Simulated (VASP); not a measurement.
Runs of VASP 6.6.1 on SiC. The structure is that of space group F-43m (No. 216), or close to it. The cells are those of the table. 

```tsv
task	cell	k mesh	gap on the mesh (eV)	pressure (GPa)
relaxation of cell and atoms	relaxed to 125 GPa from a = 3.082 Å, angles 60.0°, 2 atoms	10 × 10 × 10	1.00	125.0
single point	a = 2.770 Å, angles 60.0°, 2 atoms	10 × 10 × 10	1.00	124.5
single point	a = 2.965 Å, angles 60.0°, 2 atoms	16 × 16 × 16	1.24	29.7
single point	a = 2.629 Å, angles 60.0°, 2 atoms	16 × 16 × 16	0.76	249.3
single point	a = 2.856 Å, angles 60.0°, 2 atoms	16 × 16 × 16	1.11	(a)
single point	a = 3.075 Å, angles 60.0°, 2 atoms	16 × 16 × 16	1.35	-0.2
single point	a = 2.770 Å, angles 60.0°, 2 atoms	12 × 12 × 12	1.00	124.5
single point	a = 2.691 Å, angles 60.0°, 2 atoms	16 × 16 × 16	0.86	186.9
single point	a = 2.770 Å, angles 60.0°, 2 atoms	16 × 16 × 16	(b)	124.5
```

Alike in all rows: level PBE+D3(BJ); potentials or basis VASP PAW PBE potentials, release 64 (Si, C); no spin polarisation; cutoff (eV) 600; smearing gaussian 0.02 eV.

Fill in the values left out.

(a) 74.6; (b) 0.99.

Caveats: the cell stands under pressure (at least some runs); the cell is relaxed towards a set pressure, so the run minimises the enthalpy, not the energy (at least some runs); semilocal functionals underestimate gaps, and a narrow one can read as zero (at least some runs).

A k mesh can miss the band edges.

Wall times with 2 atoms in the input: PBE+D3(BJ) single point (8 runs), 7.2 to 70 s each; PBE+D3(BJ) cell relaxation, 90 s. They ran on one MPI rank of various AMD EPYC and Intel Xeon processors. Launch command: `mpirun -np 1 vasp_std > vasp.out`. The times give a sense of scale, and aren't a controlled comparison. The hosts were shared with other jobs.
